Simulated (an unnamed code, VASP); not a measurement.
# One calculation of Ti, two programs

Contents of INCAR:

```
ALGO = Normal ; EDIFF = 1E-6
ENCUT = 520 ; GGA = CA
ISIF = 2 ; ISMEAR = -1
LASPH = T ; LCHARG = F
LREAL = F ; LWAVE = F
NBANDS = 12 ; NELM = 60
PREC = Accurate ; SIGMA = 0.1
```

The input KPOINTS:

```
k-points
0
Gamma
  15 15 15
```

Contents of POSCAR:

```
Ti
1.0
    0.0000000000      2.0287860552      2.0287860552
    2.0287860552      0.0000000000      2.0287860552
    2.0287860552      2.0287860552      0.0000000000
Ti
1
Direct
    0.0000000000      0.0000000000      0.0000000000
```

Input for the unnamed code:

```yaml
crystal:
  lattice:
    - [0.0, 2.0287860552, 2.0287860552]
    - [2.0287860552, 0.0, 2.0287860552]
    - [2.0287860552, 2.0287860552, 0.0]
  atoms:
    - { symbol: Ti, position: [0.0, 0.0, 0.0] }
hamiltonian:
  xc: lda
  pseudopotentials:
    kind: paw
    paw:
      Ti: "pseudopotentials/Ti.paw"
basis:
  ecutwfc: 420
  fft_grid_basis: typed
kpoints:
  mp_grid: { grid: [15, 15, 15], shift: [0, 0, 0] }
magnetization:
  spin_polarized: false
scf:
  occupations: { method: fermi_dirac, width: 0.1 }
  lower_state_search: "off"
output:
  stress: true
```

Alike in both runs: task single point; functional LDA; k mesh 15 × 15 × 15; occupations fermi-dirac, width 0.1 eV; no spin polarisation.

|  | VASP | unnamed code |
| --- | --- | --- |
| version | VASP 6.6.1 | unnamed code |
| potentials or method | VASP PAW LDA potentials, release 64 (Ti_sv), cutoff 520 eV | plane waves (420 eV) with PAW, scalar-relativistic |
| valence electrons in the cell | 12 | 12 |

```tsv
	VASP	unnamed code	unnamed code less VASP
pressure (GPa)	-4.5	-4.4	+0.11
```

LDA's correlation is that of Perdew and Zunger in VASP and of Perdew and Wang (1992) in the unnamed code.

How long it took:

|  | unnamed code | VASP |
| --- | --- | --- |
| wall time | 0.77 s | not given |
| run on | 2 threads | 1 core |
| processor | Arm Neoverse V1 | Intel Xeon 6975P-C (Granite Rapids) |
| launch command | not recorded | `mpirun -np 1 vasp_std > vasp.out` |

Each time is that of a single run on a host shared with other jobs, which can slow it. A run may also have computed things that aren't shown. The unnamed code was a development build. These times show the scale of the cost.
